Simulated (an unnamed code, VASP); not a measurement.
One calculation of V2O5, two programs

```
V O
1.0
     6.16585    0.00000    0.00000
    -3.08293    5.33978    0.00000
     0.00000    0.00000    3.65656
V O
2 5
Direct
  0.33333 0.66667 0.50000
  0.66667 0.33333 0.50000
  0.33333 0.66667 0.00000
  0.00000 0.50000 0.50000
  0.50000 0.50000 0.50000
  0.50000 0.00000 0.50000
  0.66667 0.33333 0.00000
```

Alike in both runs: functional PBE; k mesh 3 × 3 × 6; occupations gaussian, width 0.1 eV; no spin polarisation.

The unnamed code relaxed the structure, and its values are those at the end. VASP's run is a single point on that final structure, the one shown.

```csv
,VASP,unnamed code
version,VASP 6.6.1,unnamed code
potentials or method,"VASP PAW PBE potentials, release 64 (V_sv, O), cutoff 520 eV","scalar-relativistic, plane waves, PAW"
valence electrons in the cell,56,56
```

The unnamed code gave:

| Quantity | Value |
| --- | --- |
| gap on the k mesh at the Fermi level (eV) | 0.18 |
| least direct gap on the mesh (eV) | 0.69 |
| pressure (GPa) | -0.1 |

Which values does VASP return?

gap on the k mesh at the Fermi level (eV): 0.16; least direct gap on the mesh (eV): 0.69; pressure (GPa): 0.6.

Time and hardware:

|  | unnamed code | VASP |
| --- | --- | --- |
| wall time | 7.5 s | not given |
| run on | 1 thread | 1 core |
| processor | Arm Neoverse V1 | virtual AMD Turin |
| launch command | `dft run input.yaml --threads 1 --pin off --max-ram 2560MiB --backend cpu --events-out ev --progress --plain --runs-dir out` | `mpirun -np 1 vasp_std > vasp.out` |

Each time is that of a single run on a shared host, so it is rough. The unnamed code's time covers its whole relaxation, of 2 steps. The unnamed code was a development build. These times show the scale of the cost.
